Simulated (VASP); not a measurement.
# SiSn7 in VASP: notebook

The runs below take SiSn7 through single point, with PBE.

All numbers are computed with VASP 6.6.1; they aren't measurements. Logs are shortened: lines on timing, memory, paths and dates and some standing lists are left out, and cuts for length are marked.

### 1 The cell of the first run

It takes space group Fm-3m (No. 225, cubic). Conventional cell: a = 11.336 Å, b = 11.336 Å, c = 11.336 Å, α = 90.00°, β = 90.00°, γ = 90.00°. Si (site symmetry m-3m) has 6 Sn at 2.63 Å within 3.5 Å. Within 3.5 Å of Sn (site symmetry 4mm) lie 1 Si at 2.63 Å and 1 Sn at 3.04 Å. Sn (site symmetry m-3m) has 6 Sn at 3.04 Å within 4.0 Å.

The cell was generated, and may not be a known phase.

### 2 Single point, PBE

Contents of INCAR:

```
SYSTEM = SiSn7
PREC     = Accurate       ! precision mode
ENCUT    = 500            ! plane-wave cutoff, eV
EDIFF    = 1E-6           ! SCF threshold, eV
ISMEAR   = 0              ! smearing method
SIGMA    = 0.2            ! smearing width, eV
LREAL    = .False.        ! projectors in reciprocal space
LASPH    = .True.         ! aspherical terms in the spheres
NELM     = 120            ! most SCF steps
ALGO     = Normal         ! electronic algorithm
ISIF     = 2              ! what is computed and relaxed
LWAVE    = .False.        ! write WAVECAR
LCHARG   = .False.        ! write CHGCAR
GGA      = PE             ! functional
NBANDS   = 61             ! bands
GGA_COMPAT= .False.
```

Contents of KPOINTS:

```
Automatic mesh
0
Gamma
  3 3 3
  0 0 0
```

Contents of POSCAR:

```
SiSn7
1.0
    0.0000000000      5.6682487722      5.6682487722
    5.6682487722      0.0000000000      5.6682487722
    5.6682487722      5.6682487722      0.0000000000
Si Sn
1 7
Direct
    0.0000000000      0.0000000000      0.0000000000
    0.2319042888      0.7680957112      0.7680957112
    0.7680957112      0.2319042888      0.2319042888
    0.7680957112      0.2319042888      0.7680957112
    0.2319042888      0.7680957112      0.2319042888
    0.7680957112      0.7680957112      0.2319042888
    0.2319042888      0.2319042888      0.7680957112
    0.5000000000      0.5000000000      0.5000000000
```

Potentials or basis: VASP PAW PBE potentials, release 64 (Si, Sn_d).

The run is started by

```bash
> cat potpaw_PBE.64/Si/POTCAR potpaw_PBE.64/Sn_d/POTCAR > POTCAR
> mpirun -np 1 vasp_std > vasp.out
```

OUTCAR:

```text
SYSTEM = SiSn7
   PREC = Accurate
   ENCUT = 500
   EDIFF = 1E-6
   ISMEAR = 0
   LREAL = .False.
   LASPH = .True.
   NELM = 120
   ISIF = 2
   GGA = PE

 ion  position               nearest neighbor table
   1  0.000  0.000  0.000-   2 2.63   3 2.63   4 2.63   5 2.63   6 2.63   7 2.63
   2  0.232  0.768  0.768-   1 2.63   8 3.04   5 3.72   6 3.72   7 3.72   4 3.72
   3  0.768  0.232  0.232-   1 2.63   8 3.04   5 3.72   6 3.72   7 3.72   4 3.72
   4  0.768  0.232  0.768-   1 2.63   8 3.04   3 3.72   6 3.72   7 3.72   2 3.72
   5  0.232  0.768  0.232-   1 2.63   8 3.04   3 3.72   6 3.72   7 3.72   2 3.72
   6  0.768  0.768  0.232-   1 2.63   8 3.04   3 3.72   4 3.72   5 3.72   2 3.72
   7  0.232  0.232  0.768-   1 2.63   8 3.04   3 3.72   4 3.72   5 3.72   2 3.72
   8  0.500  0.500  0.500-   2 3.04   3 3.04   4 3.04   5 3.04   6 3.04   7 3.04

  LATTYP: Found a face centered cubic cell.
 ALAT       =    11.3364975444

  Lattice vectors:

 A1 = (   0.0000000000,   5.6682487722,   5.6682487722)
 A2 = (   5.6682487722,   0.0000000000,   5.6682487722)
 A3 = (   5.6682487722,   5.6682487722,   0.0000000000)

Analysis of symmetry for initial positions (statically):
=====================================================================
 Subroutine PRICEL returns:
 Original cell was already a primitive cell.

 Routine SETGRP: Setting up the symmetry group for a
 face centered cubic supercell.

 Subroutine GETGRP returns: Found 48 space group operations
 (whereof 48 operations were pure point group operations)
 out of a pool of 48 trial point group operations.

The static configuration has the point symmetry O_h .

Analysis of symmetry for dynamics (positions and initial velocities):
=====================================================================
 Subroutine PRICEL returns:
 Original cell was already a primitive cell.

 Routine SETGRP: Setting up the symmetry group for a
 face centered cubic supercell.

 Subroutine GETGRP returns: Found 48 space group operations
 (whereof 48 operations were pure point group operations)
 out of a pool of 48 trial point group operations.

The dynamic configuration has the point symmetry O_h .

 Subroutine INISYM returns: Found 48 space group operations
 (whereof 48 operations are pure point group operations),
 and found     1 'primitive' translations

----------------------------------------------------------------------------------------

                                     Primitive cell

  volume of cell :     364.2308

  direct lattice vectors                    reciprocal lattice vectors
     0.000000000  5.668248772  5.668248772    -0.088210666  0.088210666  0.088210666
     5.668248772  0.000000000  5.668248772     0.088210666 -0.088210666  0.088210666
     5.668248772  5.668248772  0.000000000     0.088210666  0.088210666 -0.088210666

  length of vectors
     8.016114289  8.016114289  8.016114289     0.152785356  0.152785356  0.152785356

  position of ions in fractional coordinates (direct lattice)
     0.000000000  0.000000000  0.000000000
     0.231904289  0.768095711  0.768095711
     0.768095711  0.231904289  0.231904289
     0.768095711  0.231904289  0.768095711
     0.231904289  0.768095711  0.231904289
     0.768095711  0.768095711  0.231904289
     0.231904289  0.231904289  0.768095711
     0.500000000  0.500000000  0.500000000

  ion indices of the primitive-cell ions
   primitive index   ion index
                 1           1
                 2           2
                 3           3
                 4           4
                 5           5
                 6           6
                 7           7
                 8           8

----------------------------------------------------------------------------------------

 KPOINTS: Automatic mesh

Automatic generation of k-mesh.
 Grid dimensions read from file:
 generate k-points for:    3    3    3

 Generating k-lattice:

  Cartesian coordinates                     Fractional coordinates (reciprocal lattice)
    -0.029403555  0.029403555  0.029403555     0.333333333  0.000000000  0.000000000
     0.029403555 -0.029403555  0.029403555     0.000000000  0.333333333  0.000000000
     0.029403555  0.029403555 -0.029403555     0.000000000  0.000000000  0.333333333

  Length of vectors
     0.050928452  0.050928452  0.050928452

  Shift w.r.t. Gamma in fractional coordinates (k-lattice)
     0.000000000  0.000000000  0.000000000

 Subroutine IBZKPT returns following result:
 ===========================================

 Found      4 irreducible k-points:

 Following reciprocal coordinates:
            Coordinates               Weight
  0.000000  0.000000  0.000000      1.000000
  0.333333  0.000000  0.000000      8.000000
  0.333333  0.333333  0.000000      6.000000
 -0.333333  0.333333  0.000000     12.000000
   k-points           NKPTS =      4   k-points in BZ     NKDIM =      4   number of bands    NBANDS=     61
   number of dos      NEDOS =    301   number of ions     NIONS =      8
   total plane-waves  NPLWV = 216000
   dimension x,y,z NGX =    60 NGY =   60 NGZ =   60
   dimension x,y,z NGXF=   120 NGYF=  120 NGZF=  120
   ions per type =               1   7
   NGX,Y,Z   is equivalent  to a cutoff of  12.44, 12.44, 12.44 a.u.
   NGXF,Y,Z  is equivalent  to a cutoff of  24.89, 24.89, 24.89 a.u.
 SYSTEM =  SiSn7
   PREC   = accura    normal or accurate (medium, high low for compatibility)
   ISTART =      0    job   : 0-new  1-cont  2-samecut
   ICHARG =      2    charge: 1-file 2-atom 10-const
   ISPIN  =      1    spin polarized calculation?
   LNONCOLLINEAR =      F non collinear calculations
   LSORBIT =      F    spin-orbit coupling
   LASPH  =      T    aspherical Exc in radial PAW
   ENCUT  =  500.0 eV  36.75 Ry    6.06 a.u.  14.62 14.62 14.62*2*pi/ulx,y,z
   NELM   =    120;   NELMIN=  2; NELMDL= -5     # of ELM steps
   EDIFF  = 0.1E-05   stopping-criterion for ELM
   LREAL  =      F    real-space projection
   EDIFFG = 0.1E-04   stopping-criterion for IOM
   NSW    =      0    number of steps for IOM
   IBRION =     -1    ionic relax: 0-MD 1-quasi-New 2-CG
   NFREE  =      0    steps in history (QN), initial steepest desc. (CG)
   ISIF   =      2    stress and relaxation
   ISYM   =      2    0-nonsym 1-usesym 2-fastsym
   POTIM  = 0.5000    time-step for ionic-motion
   TEBEG  =    0.0;   TEEND  =   0.0 temperature during run
   PSTRESS=    0.0 pullay stress
   NELECT =     102.0000    total number of electrons
   NUPDOWN=      -1.0000    fix difference up-down
   EMIN   =  10.00;   EMAX   =-10.00  energy-range for DOS
   EFERMI =   0.00;   METHOD = LEGACY
   ISMEAR =     0;   SIGMA  =   0.20  broadening in eV -4-tet -1-fermi 0-gaus
   EFERMI_NEDOS =   21; number of points for ismear=-14 and -15
   IALGO  =     38    algorithm
   IMIX   =      4    mixing-type and parameters
     AMIX     =   0.40;   BMIX     =  1.00
     AMIX_MAG =   1.60;   BMIX_MAG =  1.00
  volume/ion in A,a.u.               =      45.53       307.24
  Fermi-wavevector in a.u.,A,eV,Ry     =   1.071065  2.024020 15.608346  1.147181
  Thomas-Fermi vector in A             =   2.206794
   LORBIT       =      0    0 simple, 1 ext, 2 COOP (PROOUT), +10 PAW based schemes
   GGA     = PE    functional components
   LHFCALC =     F    Hartree Fock is set to
   AEXX    =    0.0000 exact exchange contribution
   IVDW    =     0    specifies the selected vdW correction
   LEPSILON=     F    determine dielectric tensor
   LRPA    =     F    only Hartree local field effects (RPA)
 non-spin polarized calculation
 Gauss-broadening in eV      SIGMA  =   0.20
  energy-cutoff  :      500.00
  volume of cell :      364.23
 maximum number of plane-waves:      9305
 NGX is ok and might be reduce to    60
   NGX = 29   NGY = 29   NGZ = 29

 number of electron     102.0000003 magnetization

 Free energy of the ion-electron system (eV)
  ---------------------------------------------------
  ext. energy  EPLUGINS =         0.00000000
  ---------------------------------------------------
  free energy    TOTEN  =       -26.62045913 eV

  energy without entropy =      -26.46296250  energy(sigma->0) =      -26.54171082

 E-fermi :   3.1025     XC(G=0):  -7.4532

 val. band max:        2.9429162015   @ k =  -0.3333   0.3333   0.0000
 cond. band min:       3.1683722391   @ k =   0.3333   0.0000   0.0000
 fundamental gap:      0.2254560377
 Fermi energy:         3.1024990737

 k-point     1 :       0.0000    0.0000    0.0000
  band No.  band energies     occupation
      1     -18.6979      2.00000
      2     -18.6979      2.00000
      3     -18.6796      2.00000
      4     -18.6777      2.00000
      5     -18.6777      2.00000
      6     -18.6728      2.00000
[... 53 lines left out ...]
     60       5.3660      0.00000
     61       5.9200      0.00000

 k-point     2 :       0.3333    0.0000    0.0000
  band No.  band energies     occupation
      1     -18.7063      2.00000
      2     -18.7063      2.00000
      3     -18.6786      2.00000
      4     -18.6772      2.00000
      5     -18.6772      2.00000
      6     -18.6734      2.00000
[... 53 lines left out ...]
     60       5.5946      0.00000
     61       5.6451      0.00000

 k-point     3 :       0.3333    0.3333    0.0000
  band No.  band energies     occupation
      1     -18.7250      2.00000
      2     -18.6974      2.00000
      3     -18.6782      2.00000
      4     -18.6782      2.00000
      5     -18.6755      2.00000
      6     -18.6724      2.00000
[... 53 lines left out ...]
     60       5.5031      0.00000
     61       5.5031      0.00000

 k-point     4 :      -0.3333    0.3333    0.0000
  band No.  band energies     occupation
      1     -18.7233      2.00000
      2     -18.7060      2.00000
      3     -18.6777      2.00000
      4     -18.6773      2.00000
      5     -18.6762      2.00000
      6     -18.6731      2.00000
[... 53 lines left out ...]
     60       5.3502      0.00000
     61       5.4398      0.00000

------------------------ aborting loop because EDIFF is reached ----------------------------------------

  FORCE on cell =-STRESS in cart. coord.  units (eV):
  Direction    XX          YY          ZZ          XY          YZ          ZX
  --------------------------------------------------------------------------------------
  -------------------------------------------------------------------------------------
  Total        0.1120562      0.1120562      0.1120562     -0.0000000      0.0000000      0.0000000
  in kB        0.4929124      0.4929124      0.4929124     -0.0000000      0.0000000      0.0000000
  external PRESSURE =       0.4929124 kB  Pullay stress =       0.0000000 kB

 VOLUME and BASIS-vectors are now :
 -----------------------------------------------------------------------------
  energy-cutoff  :      500.00
  volume of cell :      364.23
      direct lattice vectors                 reciprocal lattice vectors
     0.000000000  5.668248772  5.668248772    -0.088210666  0.088210666  0.088210666
     5.668248772  0.000000000  5.668248772     0.088210666 -0.088210666  0.088210666
     5.668248772  5.668248772  0.000000000     0.088210666  0.088210666 -0.088210666

 POSITION                                       TOTAL-FORCE (eV/Angst)
 -----------------------------------------------------------------------------------
      0.00000      0.00000      0.00000         0.000000      0.000000     -0.000000
      8.70752      5.66825      5.66825         0.083807      0.000000      0.000000
      2.62898      5.66825      5.66825        -0.083807      0.000000      0.000000
      5.66825      8.70752      5.66825         0.000000      0.083807      0.000000
      5.66825      2.62898      5.66825         0.000000     -0.083807      0.000000
      5.66825      5.66825      8.70752         0.000000      0.000000      0.083807
      5.66825      5.66825      2.62898         0.000000      0.000000     -0.083807
      5.66825      5.66825      5.66825         0.000000      0.000000      0.000000
 -----------------------------------------------------------------------------------
    total drift:                               -0.000000     -0.000000      0.000000

  FREE ENERGIE OF THE ION-ELECTRON SYSTEM (eV)
  ---------------------------------------------------
  free  energy   TOTEN  =       -26.6204591281 eV

  energy  without entropy=      -26.4629625042  energy(sigma->0) =      -26.54171082
```

Run time: 77 s. Hardware: 1 thread of Intel Xeon 8481C, shared host; peak memory 0.49 GiB.

What came out:

```yaml
Free_energy: -26.6205 eV
Pressure: 0.0 GPa
Largest_force: 0.084 eV/Å
Band_gap_on_the_k_mesh: zero (bands 51 and 52 overlap by 1.10 eV)
```

Forces in eV/Å, atoms in the order of the input:
```
Si   0.000  0.000  0.000
Sn   0.084  0.000  0.000
Sn  -0.084  0.000  0.000
Sn   0.000  0.084  0.000
Sn   0.000 -0.084  0.000
Sn   0.000  0.000  0.084
Sn   0.000  0.000 -0.084
Sn   0.000  0.000  0.000
```

Caveat: spin-orbit coupling is left out, which moves the levels of the heavy elements.

(Continued in part 2 of 2.)

The gap in the log of VASP goes by the Fermi energy; the results here count the filled bands.